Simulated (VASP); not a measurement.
# AgO (F-43m) in VASP: notebook, part 2 of 3

VASP 6.6.1. Earlier steps stand in the parts before.

### 3 Relaxation of cell and atoms, PBE

Contents of INCAR:

```
SYSTEM = AgO
PREC = Accurate ; ENCUT = 600
EDIFF = 1E-6 ; ISMEAR = 0
SIGMA = 0.1 ; LREAL = .False.
LASPH = .True. ; NELM = 100
ALGO = Fast ; ISIF = 3
LWAVE = .False. ; LCHARG = .False.
GGA = PE ; IBRION = 2
NSW = 70 ; EDIFFG = -0.02
```

Contents of KPOINTS:

```
Automatic mesh
0
Gamma
  18 18 18
  0 0 0
```

Contents of POSCAR:

```
AgO
1.0
    0.0000000000      2.5231084557      2.5231084557
    2.5231084557      0.0000000000      2.5231084557
    2.5231084557      2.5231084557      0.0000000000
Ag O
1 1
Direct
    0.0000000000      0.0000000000      0.0000000000
    0.7500000000      0.7500000000      0.7500000000
```

Potentials or basis: VASP PAW PBE potentials, release 64 (Ag, O).

Started as:

```bash
$ cat potpaw_PBE.64/Ag/POTCAR potpaw_PBE.64/O/POTCAR > POTCAR
$ mpirun -np 1 vasp_std > vasp.out
```

OUTCAR:

```text
SYSTEM = AgO
   PREC = Accurate
   ENCUT = 600
   EDIFF = 1E-6
   ISMEAR = 0
   LREAL = .False.
   LASPH = .True.
   NELM = 100
   ISIF = 3
   GGA = PE
   IBRION = 2
   NSW = 70
   EDIFFG = -0.02

 ion  position               nearest neighbor table
   1  0.000  0.000  0.000-   2 2.19   2 2.19   2 2.19   2 2.19
   2  0.750  0.750  0.750-   1 2.19   1 2.19   1 2.19   1 2.19

  LATTYP: Found a face centered cubic cell.
 ALAT       =     5.0462169114

  Lattice vectors:

 A1 = (   0.0000000000,   2.5231084557,   2.5231084557)
 A2 = (   2.5231084557,   0.0000000000,   2.5231084557)
 A3 = (   2.5231084557,   2.5231084557,   0.0000000000)

Analysis of symmetry for initial positions (statically):
=====================================================================
 Subroutine PRICEL returns:
 Original cell was already a primitive cell.

 Routine SETGRP: Setting up the symmetry group for a
 face centered cubic supercell.

 Subroutine GETGRP returns: Found 24 space group operations
 (whereof 24 operations were pure point group operations)
 out of a pool of 48 trial point group operations.

The static configuration has the point symmetry T_d .

Analysis of symmetry for dynamics (positions and initial velocities):
=====================================================================
 Subroutine PRICEL returns:
 Original cell was already a primitive cell.

 Routine SETGRP: Setting up the symmetry group for a
 face centered cubic supercell.

 Subroutine GETGRP returns: Found 24 space group operations
 (whereof 24 operations were pure point group operations)
 out of a pool of 48 trial point group operations.

The dynamic configuration has the point symmetry T_d .

 Subroutine INISYM returns: Found 24 space group operations
 (whereof 24 operations are pure point group operations),
 and found     1 'primitive' translations

[... 125 lines left out ...]
 conjugate gradient relaxation of ions
 non-spin polarized calculation
 RMM-DIIS sequential band-by-band and
 Gauss-broadening in eV      SIGMA  =   0.10
  energy-cutoff  :      600.00
  volume of cell :       32.12
 maximum number of plane-waves:      1090
 NGX is ok and might be reduce to    30
   NGX = 15   NGY = 15   NGZ = 15

 number of electron      17.0000001 magnetization

 Free energy of the ion-electron system (eV)
  ---------------------------------------------------
  ext. energy  EPLUGINS =         0.00000000
  ---------------------------------------------------
  free energy    TOTEN  =        -7.29876556 eV

  energy without entropy =       -7.28574919  energy(sigma->0) =       -7.29225737

 E-fermi :   3.2362     XC(G=0): -10.2265

 val. band max:        3.2359173729   @ k =  -0.4444   0.0556   0.0000
 cond. band min:       3.2363113384   @ k =   0.1667   0.1111   0.0556
 fundamental gap:      0.0003939655
 Fermi energy:         3.2361819260

 k-point     1 :       0.0000    0.0000    0.0000
  band No.  band energies     occupation
      1     -14.2361      2.00000
      2      -1.7813      2.00000
      3      -1.7813      2.00000
      4      -1.7813      2.00000
      5       0.3967      2.00000
      6       0.3967      2.00000
      7       3.7380      0.00000
      8       3.9859      0.00000
      9       3.9859      0.00000
     10       3.9859      0.00000
     11      16.7589      0.00000
     12      16.7589      0.00000
[... 331 lines left out ...]
 k-point    24 :      -0.2222    0.0556    0.0000
  band No.  band energies     occupation
      1     -14.1090      2.00000
      2      -1.7369      2.00000
      3      -1.5965      2.00000
      4      -1.5645      2.00000
      5       0.3460      2.00000
      6       0.4292      2.00000
      7       2.4437      2.00000
      8       3.5432      0.00001
      9       3.7280      0.00000
     10       5.8600      0.00000
     11      13.2998      0.00000
     12      16.2499      0.00000

 [... further k-points ...]

------------------------ aborting loop because EDIFF is reached ----------------------------------------

  FORCE on cell =-STRESS in cart. coord.  units (eV):
  Direction    XX          YY          ZZ          XY          YZ          ZX
  --------------------------------------------------------------------------------------
  -------------------------------------------------------------------------------------
  Total       -0.0325107     -0.0325107     -0.0325107      0.0000000      0.0000000      0.0000000
  in kB       -1.6214321     -1.6214321     -1.6214321      0.0000000      0.0000000      0.0000000
  external PRESSURE =      -1.6214321 kB  Pullay stress =       0.0000000 kB

 VOLUME and BASIS-vectors are now :
 -----------------------------------------------------------------------------
  energy-cutoff  :      600.00
  volume of cell :       32.12
      direct lattice vectors                 reciprocal lattice vectors
     0.000000000  2.523108456  2.523108456    -0.198168255  0.198168255  0.198168255
     2.523108456  0.000000000  2.523108456     0.198168255 -0.198168255  0.198168255
     2.523108456  2.523108456  0.000000000     0.198168255  0.198168255 -0.198168255

 POSITION                                       TOTAL-FORCE (eV/Angst)
 -----------------------------------------------------------------------------------
      0.00000      0.00000      0.00000        -0.000000      0.000000     -0.000000
      3.78466      3.78466      3.78466         0.000000     -0.000000      0.000000
 -----------------------------------------------------------------------------------
    total drift:                                0.000000      0.000000      0.000000

  FREE ENERGIE OF THE ION-ELECTRON SYSTEM (eV)
  ---------------------------------------------------
  free  energy   TOTEN  =        -7.2987655567 eV

  energy  without entropy=       -7.2857491861  energy(sigma->0) =       -7.29225737

 reached required accuracy - stopping structural energy minimisation
```

OSZICAR:

```text
N       E                     dE             d eps       ncg     rms          rms(c)
DAV:   1     0.105659994306E+03    0.10566E+03   -0.94535E+03  4728   0.145E+03
DAV:   2    -0.481395286935E+01   -0.11047E+03   -0.10286E+03  5128   0.303E+02
DAV:   3    -0.937801773823E+01   -0.45641E+01   -0.44881E+01  5280   0.663E+01
DAV:   4    -0.940316507206E+01   -0.25147E-01   -0.25143E-01  5164   0.553E+00
DAV:   5    -0.940333404444E+01   -0.16897E-03   -0.16897E-03  5344   0.455E-01    0.119E+01
RMM:   6    -0.795117476036E+01    0.14522E+01   -0.88585E+00  4680   0.245E+01    0.127E+01
RMM:   7    -0.731745605780E+01    0.63372E+00   -0.10554E+00  4680   0.907E+00    0.525E+00
RMM:   8    -0.731026791406E+01    0.71881E-02   -0.20311E-01  4680   0.452E+00    0.120E+00
RMM:   9    -0.729984053720E+01    0.10427E-01   -0.88193E-03  4680   0.955E-01    0.319E-01
RMM:  10    -0.729879099836E+01    0.10495E-02   -0.80594E-03  4680   0.682E-01    0.887E-02
RMM:  11    -0.729888216622E+01   -0.91168E-04   -0.81131E-04  4680   0.226E-01    0.814E-02
RMM:  12    -0.729876231076E+01    0.11986E-03   -0.21749E-04  4680   0.111E-01    0.121E-02
RMM:  13    -0.729876932764E+01   -0.70169E-05   -0.55873E-05  4426   0.558E-02    0.148E-02
RMM:  14    -0.729876543529E+01    0.38923E-05   -0.74254E-06  4242   0.236E-02    0.324E-03
RMM:  15    -0.729876555670E+01   -0.12140E-06   -0.13724E-06  3060   0.105E-02
   1 F= -.72987656E+01 E0= -.72922574E+01  d E =-.729877E+01
```

CONTCAR:

```text
AgO
   1.00000000000000
     0.0000000000000000    2.5231084557000001    2.5231084557000001
     2.5231084557000001    0.0000000000000000    2.5231084557000001
     2.5231084557000001    2.5231084557000001    0.0000000000000000
  Ag              O
     1     1
Direct
     0.0000000000000000    0.0000000000000000    0.0000000000000000
     0.7500000000000000    0.7500000000000000    0.7500000000000000

  0.00000000E+00  0.00000000E+00  0.00000000E+00
  0.00000000E+00  0.00000000E+00  0.00000000E+00
```

Run time: 60 s. Hardware: 1 thread of AMD EPYC 9R45 (Zen 5), shared host; peak memory 0.21 GiB.

Results:

- Free energy: -7.2988 eV
- Pressure after relaxing: -0.2 GPa
- Band gap on the k mesh: zero (an odd number of electrons rules out a gap without spin polarisation)

Final structure:
```
Ag O
1.0
     0.00000    2.52311    2.52311
     2.52311    0.00000    2.52311
     2.52311    2.52311    0.00000
Ag O
1 1
Direct
  0.00000 0.00000 0.00000
  0.75000 0.75000 0.75000
```

Caveat: the relaxation stopped at its first step, so nothing moved; an odd number of electrons without spin polarisation forces a metal; a magnetic or distorted state may lie lower.

(Part 2 of 3 ends here.)
